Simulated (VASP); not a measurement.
Input of a VASP 6.6.1 run:

File INCAR:

```
  ALGO = Normal
  EDIFF = 1E-6
  ENCUT = 500
  GGA = PE
  GGA_COMPAT = False
  ISIF = 2
  ISMEAR = 0
  LASPH = True
  LCHARG = True
  LELF = True
  LREAL = False
  LVHAR = True
  LWAVE = False
  NBANDS = 23
  NELM = 120
  PREC = Accurate
  SIGMA = 0.2
```

The input KPOINTS:

```
k-points
0
Gamma
  5 5 2
```

POSCAR

```
Si3Sb2Te
1.0
    4.0625642207      0.0000000000      0.0000000000
   -2.0312821103      3.5182838196      0.0000000000
    0.0000000000      0.0000000000     11.7031278214
Si Sb Te
3 2 1
Direct
    0.3333333333      0.6666666667      0.1271129108
    0.3333333333      0.6666666667      0.3257296639
    0.0000000000      0.0000000000      0.5987084759
    0.0000000000      0.0000000000      0.0249152477
    0.6666666667      0.3333333333      0.4263856611
    0.3333333333      0.6666666667      0.7171480406
```

Potentials or basis: VASP PAW PBE potentials, release 64 (Si, Sb, Te).

Launch:

```sh
$ cat potpaw_PBE.64/Si/POTCAR potpaw_PBE.64/Sb/POTCAR potpaw_PBE.64/Te/POTCAR > POTCAR
$ mpirun -np 1 vasp_std > vasp.out
```

(1) Estimate the pressure.

(2) Predict the band gap on the k mesh.

Answers

(1) 0.2 GPa.

(2) 0.20 eV (least direct gap 0.43 eV).

Caveat: spin-orbit coupling is left out, which moves the levels of the heavy elements; this functional lacks dispersion, which binds layers or chains, so the pressure and a relaxed spacing across them are unreliable.

Timing: the PBE single point behind this (6 atoms in its input) took 48 s (wall time) on one MPI rank of Intel Xeon 8481C. The host was shared, so the time is rough.
